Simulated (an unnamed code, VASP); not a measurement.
## SnO2 in VASP and in the unnamed code

INCAR

```
SYSTEM = SnO2
PREC = Accurate ; ENCUT = 600
EDIFF = 1E-6 ; ISMEAR = 0
SIGMA = 0.02 ; LREAL = .False.
LASPH = .True. ; NELM = 100
ALGO = Normal ; ISIF = 3
LWAVE = .False. ; LCHARG = .False.
IBRION = 2 ; NSW = 100
EDIFFG = -0.005 ; KPAR = 2
```

KPOINTS

```
regular mesh
0
Gamma
  6 8 4
  0 0 0
```

The input POSCAR:

```
SnO2
1.0
    5.2272523654      0.0000000000      0.0000000000
    0.0000000000      3.4584102516      0.0000000000
    0.0000000000      0.0000000000      7.0304727556
Sn O
4 8
Direct
    0.7635405966      0.2500000000      0.4160328987
    0.2364594034      0.7500000000      0.5839671013
    0.7364594034      0.7500000000      0.9160328987
    0.2635405966      0.2500000000      0.0839671013
    0.4767217844      0.7500000000      0.1388508635
    0.6230270061      0.7500000000      0.6087185229
    0.5232782156      0.2500000000      0.8611491365
    0.3769729939      0.2500000000      0.3912814771
    0.0232782156      0.2500000000      0.6388508635
    0.8769729939      0.2500000000      0.1087185229
    0.1230270061      0.7500000000      0.8912814771
    0.9767217844      0.7500000000      0.3611491365
```

Input for the unnamed code:

```yaml
crystal:
  lattice:
    - [5.2272523654, 0.0, 0.0]
    - [0.0, 3.4584102516, 0.0]
    - [0.0, 0.0, 7.0304727556]
  atoms:
    - { symbol: Sn, position: [0.7635405966, 0.25, 0.4160328987] }
    - { symbol: Sn, position: [0.2364594034, 0.75, 0.5839671013] }
    - { symbol: Sn, position: [0.7364594034, 0.75, 0.9160328987] }
    - { symbol: Sn, position: [0.2635405966, 0.25, 0.0839671013] }
    - { symbol: O, position: [0.4767217844, 0.75, 0.1388508635] }
    - { symbol: O, position: [0.6230270061, 0.75, 0.6087185229] }
    - { symbol: O, position: [0.5232782156, 0.25, 0.8611491365] }
    - { symbol: O, position: [0.3769729939, 0.25, 0.3912814771] }
    - { symbol: O, position: [0.0232782156, 0.25, 0.6388508635] }
    - { symbol: O, position: [0.8769729939, 0.25, 0.1087185229] }
    - { symbol: O, position: [0.1230270061, 0.75, 0.8912814771] }
    - { symbol: O, position: [0.9767217844, 0.75, 0.3611491365] }
basis:
  ecutwfc: 420
kpoints:
  mp_grid: { grid: [6, 8, 4] }
hamiltonian:
  xc: lda
scf:
  occupations: { method: gaussian, width: 0.02 }
output:
  forces: true
  stress: true
  eigenvalues: true
relax:
  adjacent_minimum: "off"
  f_tol: 0.005
  max_steps: 80
  cell: { stress_tol: 0.05 }
```

Alike in both runs: task relaxation of cell and atoms; functional LDA; k mesh 6 × 8 × 4; occupations gaussian, width 0.02 eV; no spin polarisation.

|  | VASP | unnamed code |
| --- | --- | --- |
| version | VASP 6.6.1 | unnamed code |
| potentials or method | VASP PAW LDA potentials, release 64 (Sn_d, O) | scalar-relativistic, plane waves, PAW |
| plane-wave cutoff (eV) | 600 | 420 |
| valence electrons in the cell | 104 | 104 |

The unnamed code gave:

```
gap on the k mesh at the Fermi level, each at its own relaxed structure (eV)  : 0.65
relaxed volume (Å³/atom)                                                      : 10.58
relaxed length of the cell vector where the two differ most in proportion (Å) : 7.023
```

Problem. Estimate VASP's values.

Solution. gap on the k mesh at the Fermi level, each at its own relaxed structure (eV): 0.62; relaxed volume (Å³/atom): 10.57; relaxed length of the cell vector where the two differ most in proportion (Å): 6.997.

LDA's correlation is that of Perdew and Zunger in VASP and of Perdew and Wang (1992) in the unnamed code.

Time and hardware:

- unnamed code: 214 s of wall time on 2 threads of an AMD EPYC (Zen 3), started by `dft run input.yaml --threads 2 --pin off --max-ram 5120MiB --backend cpu --events-out ev --progress --plain --runs-dir out`.

Each time is that of a single run on a shared host, so it is rough. The unnamed code's time covers its whole relaxation, of 7 steps. The unnamed code was a development build. These times show the scale of the cost.
